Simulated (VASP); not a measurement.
# CdS (F-43m) in VASP: vibrations by perturbation theory with PBE

Aim: the vibrations by perturbation theory of CdS with PBE.

Program: VASP 6.6.1. These are calculated values, not measurements. Logs are shortened: lines on timing, memory, paths and dates and some standing lists are left out, and cuts for length are marked.

## Step 1: The cell of the first run

Symmetry: F-43m, No. 216, cubic system. Conventional cell: a = 5.833 Å, b = 5.833 Å, c = 5.833 Å, α = 90.00°, β = 90.00°, γ = 90.00°. Within 3.3 Å of Cd (site symmetry -43m) lie 4 S at 2.53 Å. S (site symmetry -43m) has 4 Cd at 2.53 Å within 3.3 Å.

## Step 2: Vibrations by perturbation theory, PBE

Input file INCAR:

```
SYSTEM = CdS
  PREC = Accurate
  ENCUT = 500
  EDIFF = 1E-8
  ISMEAR = 0
  SIGMA = 0.01
  LREAL = .False.
  LASPH = .True.
  NELM = 120
  ALGO = Normal
  ISIF = 2
  LWAVE = .False.
  LCHARG = .False.
  GGA = PE
  IBRION = 8
  NSW = 1
  LEPSILON = .True.
  GGA_COMPAT = .False.
```

Input file KPOINTS:

```
regular mesh
0
Gamma
  8 8 8
  0 0 0
```

Input file POSCAR:

```
CdS
1.0
    0.0000000000      2.9165000000      2.9165000000
    2.9165000000      0.0000000000      2.9165000000
    2.9165000000      2.9165000000      0.0000000000
Cd S
1 1
Direct
    0.0000000000      0.0000000000      0.0000000000
    0.2500000000      0.2500000000      0.2500000000
```

Potentials or basis: VASP PAW PBE potentials, release 64 (Cd, S).

On the command line:

```sh
cat potpaw_PBE.64/Cd/POTCAR potpaw_PBE.64/S/POTCAR > POTCAR
mpirun -np 1 vasp_std > vasp.out
```

OUTCAR:

```text
SYSTEM = CdS
   PREC = Accurate
   ENCUT = 500
   EDIFF = 1E-8
   ISMEAR = 0
   LREAL = .False.
   LASPH = .True.
   NELM = 120
   ISIF = 2
   GGA = PE
   IBRION = 8
   NSW = 1
   LEPSILON = .True.

 ion  position               nearest neighbor table
   1  0.000  0.000  0.000-   2 2.53   2 2.53   2 2.53   2 2.53
   2  0.250  0.250  0.250-   1 2.53   1 2.53   1 2.53   1 2.53

  LATTYP: Found a face centered cubic cell.
 ALAT       =     5.8330000000

  Lattice vectors:

 A1 = (   0.0000000000,   2.9165000000,   2.9165000000)
 A2 = (   2.9165000000,   0.0000000000,   2.9165000000)
 A3 = (   2.9165000000,   2.9165000000,   0.0000000000)

Analysis of symmetry for initial positions (statically):
=====================================================================
 Subroutine PRICEL returns:
 Original cell was already a primitive cell.

 Routine SETGRP: Setting up the symmetry group for a
 face centered cubic supercell.

 Subroutine GETGRP returns: Found 24 space group operations
 (whereof 24 operations were pure point group operations)
 out of a pool of 48 trial point group operations.

The static configuration has the point symmetry T_d .

Analysis of symmetry for dynamics (positions and initial velocities):
=====================================================================
 Subroutine PRICEL returns:
 Original cell was already a primitive cell.

 Routine SETGRP: Setting up the symmetry group for a
 face centered cubic supercell.

 Subroutine GETGRP returns: Found 24 space group operations
 (whereof 24 operations were pure point group operations)
 out of a pool of 48 trial point group operations.

The dynamic configuration has the point symmetry T_d .

 Subroutine INISYM returns: Found 24 space group operations
 (whereof 24 operations are pure point group operations),
 and found     1 'primitive' translations

----------------------------------------------------------------------------------------

                                     Primitive cell

  volume of cell :      49.6153

  direct lattice vectors                    reciprocal lattice vectors
     0.000000000  2.916500000  2.916500000    -0.171438368  0.171438368  0.171438368
     2.916500000  0.000000000  2.916500000     0.171438368 -0.171438368  0.171438368
     2.916500000  2.916500000  0.000000000     0.171438368  0.171438368 -0.171438368

  length of vectors
     4.124553855  4.124553855  4.124553855     0.296939964  0.296939964  0.296939964

  position of ions in fractional coordinates (direct lattice)
     0.000000000  0.000000000  0.000000000
     0.250000000  0.250000000  0.250000000

  ion indices of the primitive-cell ions
   primitive index   ion index
                 1           1
                 2           2

----------------------------------------------------------------------------------------

 KPOINTS: regular mesh

Automatic generation of k-mesh.
 Grid dimensions read from file:
 generate k-points for:    8    8    8

 Generating k-lattice:

[... 532 lines left out ...]

 Free energy of the ion-electron system (eV)
  ---------------------------------------------------
  ---------------------------------------------------
  free energy    TOTEN  =        -0.81315754 eV

  energy without entropy =       -0.81315754

------------------------ aborting loop because EDIFF is reached ----------------------------------------

--------------------------------------- Ionic step        2  -------------------------------------------

------------------------ aborting loop because EDIFF is reached ----------------------------------------

--------------------------------------- Ionic step        3  -------------------------------------------

------------------------ aborting loop because EDIFF is reached ----------------------------------------

 PIEZOELECTRIC TENSOR FIELD DIRECTION 3  (e Angst)
 -----------------------------------------------------------------------------
    -0.00092 -1.95920  0.00000           ( -0.00000  0.03058  0.00000)
    -1.95920 -0.00092  0.00000           (  0.03058 -0.00000  0.00000)
     0.00000  0.00000 -0.00018           (  0.00000  0.00000 -0.00000)

 PIEZOELECTRIC TENSOR FIELD DIRECTION 3  (C/m^2)
 -----------------------------------------------------------------------------
    -0.00030 -0.63266  0.00000
    -0.63266 -0.00030  0.00000
     0.00000  0.00000 -0.00006

--------------------------------------- Ionic step        4  -------------------------------------------

------------------------ aborting loop because EDIFF is reached ----------------------------------------

[... ionic steps 5 to 6 ...]

--------------------------------------- Ionic step        7  -------------------------------------------

 Free energy of the ion-electron system (eV)
  ---------------------------------------------------
  ---------------------------------------------------
  free energy    TOTEN  =        -0.10784939 eV

  energy without entropy =       -0.10784939

------------------------ aborting loop because EDIFF is reached ----------------------------------------

 INTERNAL STRAIN TENSOR  FOR ION    2  DIRECTION 1   (eV/Angst):
 -----------------------------------------------------------------------------
     0.01091  0.00000  0.00000
     0.00000 -0.00211 -7.11451
     0.00000 -7.11451 -0.00211

 MACROSCOPIC STATIC DIELECTRIC TENSOR (including local field effects in DFT)
 ------------------------------------------------------
           6.498600     0.000000     0.000000
           0.000000     6.498600    -0.000000
           0.000000     0.000000     6.498600
 ------------------------------------------------------

 PIEZOELECTRIC TENSOR (including local field effects)  for field in x, y, z        (e  Angst)
          XX          YY          ZZ          XY          YZ          ZX
  --------------------------------------------------------------------------------
  x    -0.00000    -0.00000     0.00000     0.00000    -1.97389     0.00000
  y     0.00000     0.00000     0.00000     0.00000     0.00000    -1.97389
  z     0.00000    -0.00000     0.00000    -1.97389     0.00000     0.00000

 PIEZOELECTRIC TENSOR (including local field effects)  for field in x, y, z        (C/m^2)
          XX          YY          ZZ          XY          YZ          ZX
  --------------------------------------------------------------------------------
  x    -0.00000    -0.00000     0.00000     0.00000    -0.63741     0.00000
  y     0.00000     0.00000     0.00000     0.00000     0.00000    -0.63741
  z     0.00000    -0.00000     0.00000    -0.63741     0.00000     0.00000

 BORN EFFECTIVE CHARGES (including local field effects) (in |e|, cummulative output)
 ---------------------------------------------------------------------------------
 ion    1
    1     2.20573    -0.00000    -0.00000
    2    -0.00000     2.20573     0.00000
    3     0.00000     0.00000     2.20573
 ion    2
    1    -2.20573     0.00000     0.00000
    2     0.00000    -2.20573    -0.00000
    3     0.00000     0.00000    -2.20573

 INTERNAL STRAIN TENSOR FOR ION    2 for displacements in x,y,z  (eV/Angst):
          X           Y           Z          XY          YZ          ZX
  --------------------------------------------------------------------------------
  x     0.00000     0.00000     0.00000     0.00000    -7.11451     0.00000
  y     0.00000    -0.00000     0.00000     0.00000     0.00000    -7.11451
  z     0.00000     0.00000     0.00000    -7.11451     0.00000     0.00000

 SECOND DERIVATIVES (NOT SYMMETRIZED)
 ------------------------------------
               1X          1Y          1Z          2X          2Y          2Z
  1X    -5.269840    0.000000    0.000000    5.269840    0.000000    0.000000
  1Y     0.000000   -5.269840    0.000000    0.000000    5.269840    0.000000
  1Z     0.000000    0.000000   -5.269840    0.000000    0.000000    5.269840
  2X     5.238195    0.000000    0.000000   -5.238195    0.000000    0.000000
  2Y     0.000000    5.238195    0.000000    0.000000   -5.238195    0.000000
  2Z     0.000000    0.000000    5.238195    0.000000    0.000000   -5.238195

 Eigenvectors and eigenvalues of the dynamical matrix
 ----------------------------------------------------

   1 f  =    7.168122 THz    45.038641 2PiTHz  239.102827 cm-1    29.644959 meV
             X         Y         Z           dx          dy          dz
      0.000000  0.000000  0.000000    -0.472216    0.000000    0.000000
      1.458250  1.458250  1.458250     0.881483    0.000000    0.000000
[... 21 lines left out ...]
   6 f/i=    0.008986 THz     0.056458 2PiTHz    0.299724 cm-1     0.037161 meV
             X         Y         Z           dx          dy          dz
      0.000000  0.000000  0.000000     0.000000    0.000000    0.881483
      1.458250  1.458250  1.458250     0.000000    0.000000    0.472216

--------------------------------------------------------------------------------------------------------

 MACROSCOPIC STATIC DIELECTRIC TENSOR IONIC CONTRIBUTION
 ------------------------------------------------------
           3.377250     0.000000     0.000000
           0.000000     3.377250    -0.000000
           0.000000    -0.000000     3.377250
 ------------------------------------------------------

 ELASTIC MODULI CONTR FROM IONIC RELAXATION (kBar)
 Direction    XX          YY          ZZ          XY          YZ          ZX
 --------------------------------------------------------------------------------
 XX          -0.0000      0.0000      0.0000     -0.0000      0.0000      0.0000
 YY           0.0000     -0.0000      0.0000     -0.0000     -0.0000     -0.0000
 ZZ           0.0000      0.0000     -0.0000      0.0000     -0.0000      0.0000
 XY          -0.0000     -0.0000      0.0000   -315.3958     -0.0000      0.0000
 YZ           0.0000     -0.0000     -0.0000     -0.0000   -315.3958     -0.0000
 ZX           0.0000     -0.0000      0.0000      0.0000     -0.0000   -315.3958
 --------------------------------------------------------------------------------

 PIEZOELECTRIC TENSOR IONIC CONTR  for field in x, y, z        (C/m^2)
          XX          YY          ZZ          XY          YZ          ZX
  --------------------------------------------------------------------------------
  x    -0.00000     0.00000     0.00000     0.00000     0.97114     0.00000
  y    -0.00000     0.00000    -0.00000    -0.00000     0.00000     0.97114
  z     0.00000     0.00000    -0.00000     0.97114     0.00000    -0.00000
```

It took 7.8 min on 1 thread of Intel Xeon (Emerald Rapids), shared host; peak memory 0.3 GiB.

Results:

| Property | Result |
| --- | --- |
| Electronic dielectric tensor (diagonal) | 6.50 |
| Born charges (mean of the diagonal) | Cd +2.21; S -2.21 e |
| Highest phonon frequency at Γ, LO-TO splitting left out | 239 cm⁻¹ |

Phonon frequencies in cm⁻¹ (negative: imaginary):
```tsv
q point	frequencies
(0.000, 0.000, 0.000)	0 0 0 239 239 239
```

Electronic dielectric tensor:
```
6.50 0.00 0.00
0.00 6.50 0.00
0.00 0.00 6.50
```

Born effective charge tensors (e):
atom 1, Cd
```
2.21 0.00 0.00
0.00 2.21 0.00
0.00 0.00 2.21
```
atom 2, S
```
-2.21  0.00  0.00
 0.00 -2.21  0.00
 0.00  0.00 -2.21
```

Caveat: the cell stands under pressure or tension, which shifts response properties.
